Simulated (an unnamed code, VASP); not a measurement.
# Two plane-wave programs on ZnO

INCAR

```
SYSTEM = ZnO
PREC = Accurate
ENCUT = 520
EDIFF = 1E-7
ISMEAR = 0
SIGMA = 0.05
LREAL = .False.
LASPH = .True.
NELM = 100
ALGO = Normal
ISIF = 2
LWAVE = .False.
LCHARG = .False.
NBANDS = 26
```

The input KPOINTS:

```
Automatic mesh
0
Gamma
  12 12 6
  0 0 0
```

Contents of POSCAR:

```
ZnO
1.0
    3.1064546507      0.0000000000      0.0000000000
   -1.5532273253      2.6902686432      0.0000000000
    0.0000000000      0.0000000000      5.4244911111
Zn O
2 2
Direct
    0.3333333333      0.6666666667      0.0018514197
    0.6666666667      0.3333333333      0.5018514197
    0.3333333333      0.6666666667      0.3802485803
    0.6666666667      0.3333333333      0.8802485803
```

Input for the unnamed code:

```yaml
crystal:
  lattice:
    - [3.1064546507, 0.0, 0.0]
    - [-1.5532273253, 2.6902686432, 0.0]
    - [0.0, 0.0, 5.4244911111]
  atoms:
    - { symbol: Zn, position: [0.3333333333, 0.6666666667, 0.0018514197] }
    - { symbol: Zn, position: [0.6666666667, 0.3333333333, 0.5018514197] }
    - { symbol: O, position: [0.3333333333, 0.6666666667, 0.3802485803] }
    - { symbol: O, position: [0.6666666667, 0.3333333333, 0.8802485803] }
basis:
  ecutwfc: 520.0
kpoints:
  mp_grid: { grid: [12, 12, 6] }
hamiltonian:
  xc: lda
  pseudopotentials: { kind: paw, paw: { folder: soft_1 } }
scf:
  occupations: { method: gaussian, width: 0.05 }
output:
  forces: true
  stress: true
  eigenvalues: true
```

Alike in both runs: task single point; functional LDA; k mesh 12 × 12 × 6; occupations gaussian, width 0.05 eV; no spin polarisation.

```csv
,VASP,unnamed code
version,VASP 6.6.1,unnamed code
potentials or method,"VASP PAW LDA potentials, release 64 (Zn, O), cutoff 520 eV","scalar-relativistic, plane waves, PAW"
valence electrons in the cell,36,36
```

|  | VASP | unnamed code | unnamed code less VASP |
| --- | --- | --- | --- |
| gap on the k mesh at the Fermi level (eV) | 0.64 | 0.63 | -0.011 |
| least direct gap on the mesh (eV) | 0.64 | 0.63 | -0.011 |
| pressure (GPa) | 2.6 | 1.3 | -1.33 |
| traceless stress, the component that is largest in VASP (GPa) | -12.55 | -12.06 | +0.488 |
| rms of the force components (eV/Å) | 0.362 | 0.335 | -0.0277 |

LDA's correlation is that of Perdew and Zunger in VASP and of Perdew and Wang (1992) in the unnamed code. Atom by atom the forces differ by 0.028 eV/Å (rms over components).

Cost of the runs:

|  | unnamed code | VASP |
| --- | --- | --- |
| wall time | 24 s | not given |
| run on | 1 thread | 1 core |
| processor | Arm Neoverse N1 | AMD EPYC 7R13 |
| launch command | `dft run input.yaml --threads 1 --pin off --max-ram 2048MiB --backend cpu --events-out ev --progress --plain --runs-dir out` | `mpirun -np 1 vasp_std > vasp.out` |

Each run was timed once on a shared host, so it is rough. A run may also have computed things that aren't shown. The unnamed code was a development build.
